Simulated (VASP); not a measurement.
Crystal: HfO2.

```
CELL_PARAMETERS angstrom
0.00000 2.52918 2.52918
2.52918 0.00000 2.52918
2.52918 2.52918 0.00000
ATOMIC_POSITIONS crystal
Hf 0.00000 0.00000 0.00000
O 0.25000 0.25000 0.25000
O 0.75000 0.75000 0.75000
```

Base run:

```yaml
Program: VASP 6.6.1
Functional: PBE
Potentials_or_basis: VASP PAW PBE potentials, release 64 (Hf_pv, O)
Cutoff: 600 eV
k_mesh: 6 × 6 × 6
Occupations: gaussian, width 0.01 eV
Spin: no spin polarisation
```

Its results: band gap on the k mesh 3.82 eV, direct; pressure 1.9 GPa.

The run is repeated on the same cell with these changes: functional from PBE to PBEsol. What comes out?

Band gap on the k mesh 3.69 eV, direct; pressure -6.1 GPa.

PBEsol binds more tightly than PBE, so the same cell stands under less pressure.

Caveats: spin-orbit coupling is left out, which moves the levels of the heavy elements; the PAW data sets were made with another functional, which shifts forces and pressure a little (some runs).

A k mesh can miss the band edges.

The PBE single point behind this (3 atoms in its input) took 7.9 s (wall time) on one MPI rank of Intel Xeon 6975P-C (Granite Rapids). Command: `mpirun -np 1 vasp_std > vasp.out`. The host was shared with other jobs, which can slow a run.
